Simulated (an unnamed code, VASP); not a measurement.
One calculation of BeTe, two programs

The input POSCAR:

```
BeTe
1.0
    0.0000000000      2.8364345078      2.8003884957
    2.8364345078      0.0000000000      2.8003884957
    2.8364345078      2.8364345078      0.0000000000
Be Te
1 1
Direct
    0.0000000000      0.0000000000      0.0000000000
    0.2500000000      0.2500000000      0.2500000000
```

INCAR.step1

```
SYSTEM = BeTe
ALGO     = Normal         ! electronic algorithm
EDIFF    = 1E-5           ! SCF threshold, eV
ENCUT    = 660            ! plane-wave cutoff, eV
GGA      = PE             ! functional
GGA_COMPAT= .False.      
ISMEAR   = 0              ! smearing method
LASPH    = .True.         ! aspherical terms in the spheres
LCHARG   = .False.        ! write CHGCAR
LREAL    = .False.        ! projectors in reciprocal space
LWAVE    = .True.         ! write WAVECAR
NBANDS   = 11             ! bands
NELM     = 120            ! most SCF steps
PREC     = Accurate       ! precision mode
SIGMA    = 0.01           ! smearing width, eV
```

The input INCAR.step2:

```
SYSTEM = BeTe
ALGO     = Normal         ! electronic algorithm
EDIFF    = 1E-6           ! SCF threshold, eV
ENCUT    = 660            ! plane-wave cutoff, eV
GGA_COMPAT= .False.      
ISIF     = 2              ! what is computed and relaxed
ISMEAR   = 0              ! smearing method
ISTART   = 1            
LASPH    = .True.         ! aspherical terms in the spheres
LCHARG   = .False.        ! write CHGCAR
LMIXTAU  = .True.       
LREAL    = .False.        ! projectors in reciprocal space
LWAVE    = .False.        ! write WAVECAR
METAGGA  = R2SCAN         ! meta-GGA
NBANDS   = 11             ! bands
NELM     = 120            ! most SCF steps
PREC     = Accurate       ! precision mode
SIGMA    = 0.01           ! smearing width, eV
```

The input KPOINTS:

```
k-points
0
Gamma
  8 8 8
  0 0 0
```

Input for the unnamed code:

```yaml
crystal:
  lattice:
    - [0.0, 2.8364345078, 2.8003884957]
    - [2.8364345078, 0.0, 2.8003884957]
    - [2.8364345078, 2.8364345078, 0.0]
  atoms:
    - { symbol: Be, position: [0.0, 0.0, 0.0] }
    - { symbol: Te, position: [0.25, 0.25, 0.25] }
basis:
  ecutwfc: 500
kpoints:
  mp_grid: { grid: [8, 8, 8] }
  band_path:
    path:
      - [0.0, 0.0, 0.0]
      - [0.0, 0.0, 0.0]
      - [0.5, 0.5, 0.0]
      - [0.0, 0.5, 0.5]
      - [0.5, 0.5, 0.5]
      - [0.0, 0.0, 0.5]
      - [0.0053483481, 0.0053483481, 0.0]
      - [-0.0053483481, -0.0053483481, 0.0]
      - [0.0053483481, 0.0053483481, 0.0]
      - [-0.0053483481, -0.0053483481, 0.0]
    npoints: 1
hamiltonian:
  xc: r2scan
  pseudopotentials: { kind: paw, paw: { folder: soft_1 } }
scf:
  occupations: { method: fixed }
  n_extra_bands: 5
output:
  forces: true
  stress: true
  eigenvalues: true
```

Alike in both runs: task single point; functional r2SCAN; k mesh 8 × 8 × 8; no spin polarisation.

|  | VASP | unnamed code |
| --- | --- | --- |
| version | VASP 6.6.1 | unnamed code |
| potentials or method | VASP PAW PBE potentials, release 64 (Be, Te) | scalar-relativistic, plane waves, PAW |
| plane-wave cutoff (eV) | 660 | 500 |
| occupations | gaussian, width 0.01 eV | fixed |
| valence electrons in the cell | 8 | 18 |

The unnamed code gave:

| Property | Result |
| --- | --- |
| gap on the k mesh at the Fermi level (eV) | 2.26 |
| least direct gap on the mesh (eV) | 3.98 |
| pressure (GPa) | 0.3 |
| traceless stress, the component that is largest in VASP (GPa) | 0.53 |

Which values does VASP return?

gap on the k mesh at the Fermi level (eV): 2.25; least direct gap on the mesh (eV): 3.96; pressure (GPa): 0.4; traceless stress, the component that is largest in VASP (GPa): 0.52.

VASP's potentials were made for PBE, not for r2SCAN. VASP's potentials hold 8 valence electrons a cell and the unnamed code's 18, so a difference there can come from the potentials and not from the codes.

Spin-orbit coupling is off throughout.

How long it took:

- unnamed code: 3.2 s of wall time on 4 threads of an Arm Neoverse V2, started by `dft run input.yaml --threads 4 --pin off --max-ram 10240MiB --backend cpu --events-out ev --progress --plain --runs-dir out`.

Each time is that of a single run on a host shared with other jobs, which can slow it. A run may also have computed things that aren't shown. The unnamed code was a development build.
